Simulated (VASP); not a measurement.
# Na (P-1) in VASP: single point with r2SCAN

Aim: the single point of Na with r2SCAN.

Everything below comes from runs of VASP 6.6.1. Logs are shortened: lines on timing, memory, paths and dates and some standing lists are left out, and cuts for length are marked.

**1. The cell of the first run**

The typed cell holds 1 atom: a = 3.074 Å, b = 3.105 Å, c = 3.146 Å, α = 105.74°, β = 104.77°, γ = 119.68°.

**2. Single point, r2SCAN**

File POSCAR:

```
Na
1.0
   -1.8961380000      1.8688280000      1.5366770000
    1.8700710000     -1.9203310000      1.5675690000
    1.9031810000      1.9273740000     -1.5992300000
Na
1
Direct
    0.0915630000      0.0743380000      0.0812010000
```

File INCAR.step1:

```
  PREC = Accurate
  ENCUT = 550
  ISMEAR = 1
  SIGMA = 0.1542
  LREAL = False
  LASPH = True
  NELM = 120
  NBANDS = 10
  GGA = PE
  ALGO = Normal
  EDIFF = 1E-5
  LWAVE = True
  LCHARG = False
  GGA_COMPAT = False
```

File INCAR.step2:

```
  PREC = Accurate
  ENCUT = 550
  EDIFF = 1E-6
  ISMEAR = 1
  SIGMA = 0.1542
  LREAL = False
  LASPH = True
  NELM = 120
  ALGO = Normal
  ISIF = 2
  LWAVE = False
  LCHARG = False
  METAGGA = R2SCAN
  LMIXTAU = True
  NBANDS = 10
  ISTART = 1
  GGA_COMPAT = False
```

File KPOINTS:

```
Automatic mesh
0
Gamma
  7 7 7
  0.5 0.5 0.5
```

Potentials or basis: VASP PAW PBE potentials, release 64 (Na_pv).

Launch:

```bash
> cat potpaw_PBE.64/Na_pv/POTCAR > POTCAR
> cp INCAR.step1 INCAR
> mpirun -np 1 vasp_std > vasp.out
> cp INCAR.step2 INCAR
> mpirun -np 1 vasp_std > vasp.out
```

OUTCAR:

```text
PREC = Accurate
   ENCUT = 550
   EDIFF = 1E-6
   ISMEAR = 1
   LREAL = False
   LASPH = True
   NELM = 120
   ISIF = 2
   METAGGA = R2SCAN
   ISTART = 1

 ion  position               nearest neighbor table
   1  0.092  0.074  0.081-

  LATTYP: Found a triclinic cell.
 ALAT       =     3.1051745948
 B/A-ratio  =     1.7205363963
 C/A-ratio  =     0.9824965061
 COS(alpha) =     0.0004983742
 COS(beta)  =     0.2393305812
 COS(gamma) =     0.8660813478

  Lattice vectors:

 A1 = (   1.8700710000,  -1.9203310000,   1.5675690000)
 A2 = (   3.7662090000,  -3.7891590000,   0.0308920000)
 A3 = (   1.8771140000,   1.8758710000,   1.5050160000)

Analysis of symmetry for initial positions (statically):
=====================================================================
 Subroutine PRICEL returns:
 Original cell was already a primitive cell.

 Routine SETGRP: Setting up the symmetry group for a
 triclinic supercell.

 Subroutine GETGRP returns: Found  2 space group operations
 (whereof  1 operations were pure point group operations)
 out of a pool of  2 trial point group operations.

The static configuration has the point symmetry C_1 .
 The point group associated with its full space group is S_2 .

Analysis of symmetry for dynamics (positions and initial velocities):
=====================================================================
 Subroutine PRICEL returns:
 Original cell was already a primitive cell.

 Routine SETGRP: Setting up the symmetry group for a
 triclinic supercell.

 Subroutine GETGRP returns: Found  2 space group operations
 (whereof  1 operations were pure point group operations)
 out of a pool of  2 trial point group operations.

The dynamic configuration has the point symmetry C_1 .
 The point group associated with its full space group is S_2 .

 Subroutine INISYM returns: Found  2 space group operations
 (whereof  1 operations are pure point group operations),
 and found     1 'primitive' translations

----------------------------------------------------------------------------------------

                                     Primitive cell

  volume of cell :      22.2249

  direct lattice vectors                    reciprocal lattice vectors
    -1.896138000  1.868828000  1.536677000     0.002238891  0.268798963  0.326617901
     1.870071000 -1.920331000  1.567569000     0.267736909  0.004849790  0.324468124
[... 85 lines left out ...]
   EDIFFG = 0.1E-04   stopping-criterion for IOM
   NSW    =      0    number of steps for IOM
   IBRION =     -1    ionic relax: 0-MD 1-quasi-New 2-CG
   NFREE  =      0    steps in history (QN), initial steepest desc. (CG)
   ISIF   =      2    stress and relaxation
   ISYM   =      2    0-nonsym 1-usesym 2-fastsym
   POTIM  = 0.5000    time-step for ionic-motion
   TEBEG  =    0.0;   TEEND  =   0.0 temperature during run
   PSTRESS=    0.0 pullay stress
   NELECT =       7.0000    total number of electrons
   NUPDOWN=      -1.0000    fix difference up-down
   EMIN   =  10.00;   EMAX   =-10.00  energy-range for DOS
   EFERMI =   0.00;   METHOD = LEGACY
   ISMEAR =     1;   SIGMA  =   0.15  broadening in eV -4-tet -1-fermi 0-gaus
   EFERMI_NEDOS =   21; number of points for ismear=-14 and -15
   IALGO  =     38    algorithm
   IMIX   =      4    mixing-type and parameters
     AMIX     =   0.40;   BMIX     =  1.00
     AMIX_MAG =   1.60;   BMIX_MAG =  1.00
  volume/ion in A,a.u.               =      22.22       149.98
  Fermi-wavevector in a.u.,A,eV,Ry     =   1.113852  2.104874 16.880275  1.240665
  Thomas-Fermi vector in A             =   2.250441
   LORBIT       =      0    0 simple, 1 ext, 2 COOP (PROOUT), +10 PAW based schemes
   METAGGA = R2SCAN    functional components
   LHFCALC =     F    Hartree Fock is set to
   AEXX    =    0.0000 exact exchange contribution
   IVDW    =     0    specifies the selected vdW correction
   LEPSILON=     F    determine dielectric tensor
   LRPA    =     F    only Hartree local field effects (RPA)
 non-spin polarized calculation
 Methfessel and Paxton  Order N= 1 SIGMA  =   0.15
  energy-cutoff  :      550.00
  volume of cell :       22.22
 maximum number of plane-waves:       665
   NGX = 11   NGY = 11   NGZ = 11

 number of electron       6.9999998 magnetization

 Free energy of the ion-electron system (eV)
  ---------------------------------------------------
  ext. energy  EPLUGINS =         0.00000000
  ---------------------------------------------------
  free energy    TOTEN  =        -3.19695180 eV

  energy without entropy =       -3.19640379  energy(sigma->0) =       -3.19676913

 E-fermi :   2.3666     XC(G=0):  -8.5791

 val. band max:        2.3609812819   @ k =   0.5000  -0.3571   0.0714
 cond. band min:       2.3689809043   @ k =   0.2143  -0.0714   0.3571
 fundamental gap:      0.0079996223
 Fermi energy:         2.3666204446

 k-point     1 :       0.0714    0.0714    0.0714
  band No.  band energies     occupation
      1     -23.5903      2.00000
      2     -23.5457      2.00000
      3     -23.5314      2.00000
      4      -1.5779      2.00000
      5      12.6096      0.00000
      6      15.9709      0.00000
      7      17.1185      0.00000
      8      18.9171      0.00000
      9      20.2375      0.00000
     10      21.1357      0.00000
[... 287 lines left out ...]
 k-point    24 :       0.3571    0.5000    0.0714
  band No.  band energies     occupation
      1     -23.6990      2.00000
      2     -23.5886      2.00000
      3     -23.5256      2.00000
      4       1.8914      2.00012
      5       5.1537     -0.00000
      6      13.1638      0.00000
      7      16.0366      0.00000
      8      21.0864      0.00000
      9      21.8174      0.00000
     10      22.6790      0.00000

 [... further k-points ...]

------------------------ aborting loop because EDIFF is reached ----------------------------------------

  FORCE on cell =-STRESS in cart. coord.  units (eV):
  Direction    XX          YY          ZZ          XY          YZ          ZX
  --------------------------------------------------------------------------------------
  -------------------------------------------------------------------------------------
  Total        1.4491018      1.4577582      1.5622066     -0.0118737      0.0076654      0.0075413
  in kB      104.4645335    105.0885662    112.6181635     -0.8559618      0.5525887      0.5436431
  external PRESSURE =     107.3904211 kB  Pullay stress =       0.0000000 kB

 VOLUME and BASIS-vectors are now :
 -----------------------------------------------------------------------------
  energy-cutoff  :      550.00
  volume of cell :       22.22
      direct lattice vectors                 reciprocal lattice vectors
    -1.896138000  1.868828000  1.536677000     0.002238891  0.268798963  0.326617901
     1.870071000 -1.920331000  1.567569000     0.267736909  0.004849790  0.324468124
     1.903181000  1.927374000 -1.599230000     0.264587664  0.263038816  0.006585913

 POSITION                                       TOTAL-FORCE (eV/Angst)
 -----------------------------------------------------------------------------------
      0.11994      0.18487      0.12737         0.000000      0.000000      0.000000
 -----------------------------------------------------------------------------------
    total drift:                               -0.000242     -0.000077      0.000091

  FREE ENERGIE OF THE ION-ELECTRON SYSTEM (eV)
  ---------------------------------------------------
  free  energy   TOTEN  =        -3.1969517960 eV

  energy  without entropy=       -3.1964037911  energy(sigma->0) =       -3.19676913
```

Run time: 67 s. Hardware: 1 thread of Intel Xeon 8481C, shared host; peak memory 0.16 GiB.

What came out:

| Quantity | Value |
| --- | --- |
| Free energy | -3.1970 eV |
| Pressure | 10.7 GPa |
| Band gap on the k mesh | zero (an odd number of electrons rules out a gap without spin polarisation) |

Stress tensor (GPa, compression positive):
```
10.45 -0.09  0.05
-0.09 10.51  0.06
 0.05  0.06 11.26
```

Caveat: the k points lie up to 0.37 Å⁻¹ apart, too coarse for converged energies and pressures of a metal; the PAW data sets were made with another functional, which shifts forces and pressure a little.
